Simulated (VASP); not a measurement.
Set up this calculation in VASP 6.6.1, as the native input.

```
Task                   : single point
Functional             : PBE
Potentials or basis    : VASP PAW PBE potentials, release 64 (Al, Ni)
Cutoff                 : 520 eV
k mesh                 : 4 × 4 × 6
Occupations            : gaussian, width 0.1 eV
Spin                   : no spin polarisation
Dipole correction      : no
Further INCAR settings : ALGO = Fast; EDIFF = 1e-06; NBANDS = 40
```

The structure of Al3Ni2 lies in POSCAR:

```
Al3Ni2
1.0
    6.6424350657      0.0000000000      0.0000000000
    0.0000000000      6.6424350657      0.0000000000
    0.0000000000      0.0000000000      3.0259144110
Al Ni
6 4
Direct
    0.0000000000      0.0000000000      0.0000000000
    0.5000000000      0.5000000000      0.0000000000
    0.1519928926      0.6519928926      0.5000000000
    0.3480071074      0.1519928926      0.5000000000
    0.8480071074      0.3480071074      0.5000000000
    0.6519928926      0.8480071074      0.5000000000
    0.3556845527      0.8556845527      0.0000000000
    0.1443154473      0.3556845527      0.0000000000
    0.6443154473      0.1443154473      0.0000000000
    0.8556845527      0.6443154473      0.0000000000
```

These files were run (other wordings do the same):

INCAR

```
SYSTEM = Al3Ni2
PREC = Accurate
ENCUT = 520
EDIFF = 1E-6
ISMEAR = 0
SIGMA = 0.1
LREAL = .False.
LASPH = .True.
NELM = 60
ALGO = Fast
ISIF = 2
LWAVE = .False.
LCHARG = .False.
GGA = PE
NBANDS = 40
```

KPOINTS

```
regular mesh
0
Gamma
  4 4 6
  0 0 0
```

Potentials or basis: VASP PAW PBE potentials, release 64 (Al, Ni).

Run with:

```sh
$ cat potpaw_PBE.64/Al/POTCAR potpaw_PBE.64/Ni/POTCAR > POTCAR
$ mpirun -np 1 vasp_std > vasp.out
```

It gave:

* Pressure: -0.1 GPa
* Band gap on the k mesh: zero (bands 29 and 30 overlap by 1.68 eV)

Wall time 110 s on 1 thread of Intel(R) Xeon(R) Platinum 8488C (Sapphire Rapids) (shared host), peak memory 0.28 GiB.
